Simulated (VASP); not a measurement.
# Ga4As3P (Pm) in VASP: notebook

Ga4As3P is run at these levels: PBE; tasks: single point.

All numbers are computed with VASP 6.6.1; they aren't measurements. Logs are shortened: lines on timing, memory, paths and dates and some standing lists are left out, and cuts for length are marked.

**1. The cell of the first run**

The structure is monoclinic, space group Pm (No. 6). Conventional cell: a = 6.522 Å, b = 3.957 Å, c = 6.848 Å, α = 90.00°, β = 90.00°, γ = 90.00°. Within 3.1 Å of P (site symmetry m) lie 4 Ga at 2.37 to 2.39 Å. Within 3.2 Å of As (site symmetry m) lie 4 Ga at 2.45 to 2.46 Å. Within 3.2 Å of As (site symmetry m) lie 4 Ga at 2.43 to 2.47 Å. Within 3.2 Å of As (site symmetry m) lie 4 Ga at 2.43 to 2.46 Å. Within 3.1 Å of Ga (site symmetry m) lie 1 P at 2.38 Å and 3 As at 2.44 Å. Within 3.2 Å of Ga (site symmetry m) lie 4 As at 2.43 to 2.45 Å. Within 3.2 Å of Ga (site symmetry m) lie 2 P at 2.39 Å and 2 As at 2.46 to 2.47 Å. Within 3.1 Å of Ga (site symmetry m) lie 1 P at 2.37 Å and 3 As at 2.45 to 2.46 Å.

**2. Single point, PBE**

INCAR

```
SYSTEM = Ga4As3P
PREC = Accurate
ENCUT = 520
EDIFF = 1E-6
ISMEAR = -1
SIGMA = 0.02
LREAL = .FALSE.
LASPH = .TRUE.
NELM = 100
ALGO = Normal
ISIF = 2
LWAVE = .FALSE.
LCHARG = .FALSE.
GGA = PE
NBANDS = 46
```

KPOINTS

```
Automatic mesh
0
G
  4 6 4
  0 0 0
```

POSCAR

```
Ga4As3P
1.0
    6.5216444484      0.0000000000     -0.0001349729
    0.0000000000      3.9572506350      0.0000000000
   -0.0001437437      0.0000000000      6.8477943918
P As Ga
1 3 4
Direct
   -0.0006877450      0.0000000000      0.3325459746
    0.0013853510      0.5000000000      0.8337885574
    0.4998535431      0.5000000000      0.1694690733
    0.5018208264      0.0000000000      0.6642562170
    0.3643013293      0.0000000000      0.3333257153
    0.3772590441      0.5000000000      0.8335956129
    0.8778204364      0.5000000000      0.1736205984
    0.8782472147      0.0000000000      0.6593982511
```

Potentials or basis: VASP PAW PBE potentials, release 64 (P, As, Ga_d).

Launch:

```bash
$ cat potpaw_PBE.64/P/POTCAR potpaw_PBE.64/As/POTCAR potpaw_PBE.64/Ga_d/POTCAR > POTCAR
$ mpirun -np 1 vasp_std > vasp.out
```

OUTCAR:

```text
SYSTEM = Ga4As3P
   PREC = Accurate
   ENCUT = 520
   EDIFF = 1E-6
   ISMEAR = -1
   LREAL = .FALSE.
   LASPH = .TRUE.
   NELM = 100
   ISIF = 2
   GGA = PE

 ion  position               nearest neighbor table
   1  0.999  0.000  0.333-   8 2.37   5 2.38   7 2.39   7 2.39
   2  0.001  0.500  0.834-   8 2.45   8 2.45   6 2.45   7 2.46
   3  0.500  0.500  0.169-   6 2.43   5 2.44   5 2.44   7 2.47
   4  0.502  0.000  0.664-   6 2.43   6 2.43   5 2.44   8 2.46
   5  0.364  0.000  0.333-   1 2.38   4 2.44   3 2.44   3 2.44
   6  0.377  0.500  0.834-   4 2.43   4 2.43   3 2.43   2 2.45
   7  0.878  0.500  0.174-   1 2.39   1 2.39   2 2.46   3 2.47
   8  0.878  0.000  0.659-   1 2.37   2 2.45   2 2.45   4 2.46

  LATTYP: Found a simple monoclinic cell.
 ALAT       =     6.5216444498
 B/A-ratio  =     0.6067872399
 C/A-ratio  =     1.0500103840
 COS(beta)  =    -0.0000416874

  Lattice vectors:

 A1 = (   6.5216444484,   0.0000000000,  -0.0001349729)
 A2 = (   0.0000000000,   3.9572506350,   0.0000000000)
 A3 = (  -0.0001437437,   0.0000000000,   6.8477943918)

Analysis of symmetry for initial positions (statically):
=====================================================================
 Subroutine PRICEL returns:
 Original cell was already a primitive cell.

 Routine SETGRP: Setting up the symmetry group for a
 simple monoclinic supercell.

 Subroutine GETGRP returns: Found  2 space group operations
 (whereof  2 operations were pure point group operations)
 out of a pool of  4 trial point group operations.

The static configuration has the point symmetry C_1h.

Analysis of symmetry for dynamics (positions and initial velocities):
=====================================================================
 Subroutine PRICEL returns:
 Original cell was already a primitive cell.

 Routine SETGRP: Setting up the symmetry group for a
 simple monoclinic supercell.

 Subroutine GETGRP returns: Found  2 space group operations
 (whereof  2 operations were pure point group operations)
 out of a pool of  4 trial point group operations.

The dynamic configuration has the point symmetry C_1h.

 Subroutine INISYM returns: Found  2 space group operations
 (whereof  2 operations are pure point group operations),
 and found     1 'primitive' translations

----------------------------------------------------------------------------------------

                                     Primitive cell

  volume of cell :     176.7264

  direct lattice vectors                    reciprocal lattice vectors
     6.521644448  0.000000000 -0.000134973     0.153335560  0.000000000  0.000003219
     0.000000000  3.957250635  0.000000000     0.000000000  0.252700699  0.000000000
    -0.000143744  0.000000000  6.847794392     0.000003022  0.000000000  0.146032422

  length of vectors
     6.521644450  3.957250635  6.847794393     0.153335560  0.252700699  0.146032422

  position of ions in fractional coordinates (direct lattice)
     0.999312255  0.000000000  0.332545975
     0.001385351  0.500000000  0.833788557
     0.499853543  0.500000000  0.169469073
     0.501820826  0.000000000  0.664256217
     0.364301329  0.000000000  0.333325715
     0.377259044  0.500000000  0.833595613
     0.877820436  0.500000000  0.173620598
     0.878247215  0.000000000  0.659398251

  ion indices of the primitive-cell ions
   primitive index   ion index
                 1           1
                 2           2
                 3           3
                 4           4
                 5           5
                 6           6
                 7           7
                 8           8

----------------------------------------------------------------------------------------

 KPOINTS: Automatic mesh

Automatic generation of k-mesh.
 Grid dimensions read from file:
 generate k-points for:    4    6    4

 Generating k-lattice:

  Cartesian coordinates                     Fractional coordinates (reciprocal lattice)
     0.038333890  0.000000000  0.000000805     0.250000000  0.000000000  0.000000000
     0.000000000  0.042116783  0.000000000     0.000000000  0.166666667  0.000000000
     0.000000756  0.000000000  0.036508106     0.000000000  0.000000000  0.250000000

  Length of vectors
     0.038333890  0.042116783  0.036508106

  Shift w.r.t. Gamma in fractional coordinates (k-lattice)
     0.000000000  0.000000000  0.000000000

 Subroutine IBZKPT returns following result:
 ===========================================

 Found     40 irreducible k-points:

 Following reciprocal coordinates:
            Coordinates               Weight
  0.000000  0.000000  0.000000      1.000000
  0.250000  0.000000  0.000000      2.000000
  0.500000  0.000000  0.000000      1.000000
  0.000000  0.166667  0.000000      2.000000
  0.250000  0.166667  0.000000      4.000000
  0.500000  0.166667  0.000000      2.000000
[... 16 lines left out ...]
  0.500000  0.333333  0.250000      4.000000
 -0.250000  0.333333  0.250000      4.000000
 [... further k-points ...]
   k-points           NKPTS =     40   k-points in BZ     NKDIM =     40   number of bands    NBANDS=     46
   number of dos      NEDOS =    301   number of ions     NIONS =      8
   total plane-waves  NPLWV =  81000
   dimension x,y,z NGX =    50 NGY =   30 NGZ =   54
   dimension x,y,z NGXF=   100 NGYF=   60 NGZF=  108
   ions per type =               1   3   4
   NGX,Y,Z   is equivalent  to a cutoff of  12.75, 12.60, 13.11 a.u.
   NGXF,Y,Z  is equivalent  to a cutoff of  25.49, 25.21, 26.22 a.u.
 SYSTEM =  Ga4As3P
   PREC   = accura    normal or accurate (medium, high low for compatibility)
   ISTART =      0    job   : 0-new  1-cont  2-samecut
   ICHARG =      2    charge: 1-file 2-atom 10-const
   ISPIN  =      1    spin polarized calculation?
   LNONCOLLINEAR =      F non collinear calculations
   LSORBIT =      F    spin-orbit coupling
   LASPH  =      T    aspherical Exc in radial PAW
   ENCUT  =  520.0 eV  38.22 Ry    6.18 a.u.  12.13  7.36 12.73*2*pi/ulx,y,z
   NELM   =    100;   NELMIN=  2; NELMDL= -5     # of ELM steps
   EDIFF  = 0.1E-05   stopping-criterion for ELM
   LREAL  =      F    real-space projection
   EDIFFG = 0.1E-04   stopping-criterion for IOM
   NSW    =      0    number of steps for IOM
   IBRION =     -1    ionic relax: 0-MD 1-quasi-New 2-CG
   NFREE  =      0    steps in history (QN), initial steepest desc. (CG)
   ISIF   =      2    stress and relaxation
   ISYM   =      2    0-nonsym 1-usesym 2-fastsym
   POTIM  = 0.5000    time-step for ionic-motion
   TEBEG  =    0.0;   TEEND  =   0.0 temperature during run
   PSTRESS=    0.0 pullay stress
   NELECT =      72.0000    total number of electrons
   NUPDOWN=      -1.0000    fix difference up-down
   EMIN   =  10.00;   EMAX   =-10.00  energy-range for DOS
   EFERMI =   0.00;   METHOD = LEGACY
   ISMEAR =    -1;   SIGMA  =   0.02  broadening in eV -4-tet -1-fermi 0-gaus
   EFERMI_NEDOS =   21; number of points for ismear=-14 and -15
   IALGO  =     38    algorithm
   IMIX   =      4    mixing-type and parameters
     AMIX     =   0.40;   BMIX     =  1.00
     AMIX_MAG =   1.60;   BMIX_MAG =  1.00
  volume/ion in A,a.u.               =      22.09       149.08
  Fermi-wavevector in a.u.,A,eV,Ry     =   1.213627  2.293422 20.039889  1.472890
  Thomas-Fermi vector in A             =   2.349073
   LORBIT       =      0    0 simple, 1 ext, 2 COOP (PROOUT), +10 PAW based schemes
   GGA     = PE    functional components
   LHFCALC =     F    Hartree Fock is set to
   AEXX    =    0.0000 exact exchange contribution
   IVDW    =     0    specifies the selected vdW correction
   LEPSILON=     F    determine dielectric tensor
   LRPA    =     F    only Hartree local field effects (RPA)
 non-spin polarized calculation
  energy-cutoff  :      520.00
  volume of cell :      176.73
 maximum number of plane-waves:      4788
 NGX is ok and might be reduce to    50
   NGX = 25   NGY = 15   NGZ = 25

 number of electron      71.9999994 magnetization

 Free energy of the ion-electron system (eV)
  ---------------------------------------------------
  ext. energy  EPLUGINS =         0.00000000
  ---------------------------------------------------
  free energy    TOTEN  =       -33.73692042 eV

  energy without entropy =      -33.73692042  energy(sigma->0) =      -33.73692042

 E-fermi :   4.5650     XC(G=0):  -9.6225

 val. band max:        4.1993902780   @ k =   0.0000   0.0000   0.0000
 cond. band min:       4.9308637183   @ k =   0.0000   0.0000   0.0000
 fundamental gap:      0.7314734403
 Fermi energy:         4.5649684403

 k-point     1 :       0.0000    0.0000    0.0000
  band No.  band energies     occupation
      1     -10.8238      2.00000
      2     -10.7998      2.00000
      3     -10.7606      2.00000
      4     -10.7426      2.00000
      5     -10.7078      2.00000
      6     -10.6951      2.00000
[... 38 lines left out ...]
     45       8.7052      0.00000
     46       9.5901      0.00000

 k-point     2 :       0.2500    0.0000    0.0000
  band No.  band energies     occupation
      1     -10.8215      2.00000
      2     -10.7969      2.00000
      3     -10.7572      2.00000
      4     -10.7422      2.00000
      5     -10.7089      2.00000
      6     -10.6969      2.00000
[... 38 lines left out ...]
     45       8.3648      0.00000
     46       9.1990      0.00000

 k-point     3 :       0.5000    0.0000    0.0000
  band No.  band energies     occupation
      1     -10.8192      2.00000
      2     -10.7940      2.00000
      3     -10.7527      2.00000
      4     -10.7419      2.00000
      5     -10.7099      2.00000
      6     -10.6976      2.00000
[... 1018 lines left out ...]
     45       9.5793      0.00000
     46       9.6071      0.00000

 k-point    24 :      -0.2500    0.3333    0.2500
  band No.  band energies     occupation
      1     -10.8197      2.00000
      2     -10.8061      2.00000
      3     -10.7755      2.00000
      4     -10.7496      2.00000
      5     -10.7103      2.00000
      6     -10.6938      2.00000
[... 38 lines left out ...]
     45       9.4460      0.00000
     46       9.6726      0.00000

 [... further k-points ...]

------------------------ aborting loop because EDIFF is reached ----------------------------------------

  FORCE on cell =-STRESS in cart. coord.  units (eV):
  Direction    XX          YY          ZZ          XY          YZ          ZX
  --------------------------------------------------------------------------------------
  -------------------------------------------------------------------------------------
  Total        3.0814696      3.1760197      3.1394336      0.0000000      0.0000000      0.0025790
  in kB       27.9361839     28.7933627     28.4616775      0.0000000      0.0000000      0.0233809
  external PRESSURE =      28.3970747 kB  Pullay stress =       0.0000000 kB

 VOLUME and BASIS-vectors are now :
 -----------------------------------------------------------------------------
  energy-cutoff  :      520.00
  volume of cell :      176.73
      direct lattice vectors                 reciprocal lattice vectors
     6.521644448  0.000000000 -0.000134973     0.153335560  0.000000000  0.000003219
     0.000000000  3.957250635  0.000000000     0.000000000  0.252700699  0.000000000
    -0.000143744  0.000000000  6.847794392     0.000003022  0.000000000  0.146032422

 POSITION                                       TOTAL-FORCE (eV/Angst)
 -----------------------------------------------------------------------------------
      6.51711      0.00000      2.27707        -0.004855      0.000000     -0.009896
      0.00891      1.97863      5.70961        -0.009703      0.000000      0.012582
      3.25984      1.97863      1.16042         0.016987      0.000000      0.008247
      3.27260      0.00000      4.54862         0.010905      0.000000     -0.006188
      2.37580      0.00000      2.28250        -0.069332      0.000000     -0.005242
      2.46023      1.97863      5.70824         0.000944      0.000000      0.003812
      5.72481      1.97863      1.18880         0.034852      0.000000      0.054693
      5.72752      0.00000      4.51531         0.020202      0.000000     -0.058006
 -----------------------------------------------------------------------------------
    total drift:                               -0.002616      0.000000     -0.000601

  FREE ENERGIE OF THE ION-ELECTRON SYSTEM (eV)
  ---------------------------------------------------
  free  energy   TOTEN  =       -33.7369204163 eV

  energy  without entropy=      -33.7369204161  energy(sigma->0) =      -33.73692042
```

It took 5.9 min on 1 thread of Intel Xeon 8481C, shared host; peak memory 0.43 GiB.

What came out:

```yaml
Free_energy: -33.7369 eV
Pressure: 2.8 GPa
Largest_force: 0.070 eV/Å
Band_gap_on_the_k_mesh: 0.73 eV
```

Forces in eV/Å, atoms in the order of the input:
```
P   -0.005  0.000 -0.010
As  -0.010  0.000  0.013
As   0.017  0.000  0.008
As   0.011  0.000 -0.006
Ga  -0.069  0.000 -0.005
Ga   0.001  0.000  0.004
Ga   0.035  0.000  0.055
Ga   0.020  0.000 -0.058
```

Caveat: semilocal functionals underestimate gaps, and a narrow one can read as zero. A k mesh can miss the band edges.

**3. Single point, PBE**

This run uses another cell than the first one, of 22.94 Å³/atom.

INCAR

```
PREC = Accurate
ENCUT = 520
EDIFF = 1E-6
ISMEAR = -1
SIGMA = 0.02
LREAL = False
LASPH = True
NELM = 60
ALGO = Normal
ISIF = 2
LWAVE = False
LCHARG = False
GGA = PE
NBANDS = 46
```

KPOINTS

```
Automatic mesh
0
Gamma
  4 6 4
```

POSCAR

```
Ga4As3P
1.0
    6.5995264109      0.0000000000     -0.0001797432
    0.0000000000      4.0094468272      0.0000000000
   -0.0001906457      0.0000000000      6.9359168038
P As Ga
1 3 4
Direct
   -0.0009099049      0.0000000000      0.3324710105
    0.0013200909      0.5000000000      0.8337912738
    0.4995748595      0.5000000000      0.1697507033
    0.5017929378      0.0000000000      0.6640596490
    0.3636932477      0.0000000000      0.3333077900
    0.3777139472      0.5000000000      0.8336211129
    0.8780825717      0.5000000000      0.1740827152
    0.8787322501      0.0000000000      0.6589157453
```

Potentials or basis: VASP PAW PBE potentials, release 64 (P, As, Ga_d).

Launch:

```bash
$ cat potpaw_PBE.64/P/POTCAR potpaw_PBE.64/As/POTCAR potpaw_PBE.64/Ga_d/POTCAR > POTCAR
$ mpirun -np 1 vasp_std > vasp.out
```

Wall time 6.1 min (1 thread of Intel Xeon 8481C, shared host); peak memory 0.44 GiB.

Results (log left out):

```
Free energy            : -33.7982 eV
Pressure               : 0.2 GPa
Largest force          : 0.014 eV/Å
Band gap on the k mesh : 0.46 eV
```

Forces on the atoms (eV/Å):
```
P    0.001  0.000  0.002
As   0.001  0.000  0.000
As   0.001  0.000  0.001
As   0.001  0.000  0.000
Ga  -0.014  0.000  0.000
Ga  -0.001  0.000  0.000
Ga   0.007  0.000  0.011
Ga   0.004  0.000 -0.014
```

Levels at points of the mesh, in eV from the valence-band top:
```
           k point  band 33  band 34  band 35  band 36  band 37  band 38  band 39  band 40
(0.00, 0.00, 0.00)    -1.06    -0.22    -0.02     0.00     0.46     0.72     1.34     2.27
(0.50, 0.00, 0.00)    -0.87    -0.81    -0.56    -0.56     1.18     1.33     1.39     1.56
(0.00, 0.50, 0.00)    -2.28    -2.24    -2.17    -2.04     2.73     2.74     3.64     3.66
(0.50, 0.50, 0.00)    -2.15    -1.86    -1.82    -1.77     2.12     2.18     2.33     2.36
(0.00, 0.00, 0.50)    -1.14    -0.93    -0.80    -0.53     1.59     1.82     2.22     2.41
(0.50, 0.00, 0.50)    -1.91    -1.37    -1.35    -1.33     1.79     2.13     2.19     2.21
(0.00, 0.50, 0.50)    -2.38    -2.30    -1.22    -1.15     1.27     1.43     2.22     2.37
(0.50, 0.50, 0.50)    -2.03    -2.00    -1.94    -1.89     1.20     1.28     1.29     1.47
```

Caveat: semilocal functionals underestimate gaps, and a narrow one can read as zero. A k mesh can miss the band edges.
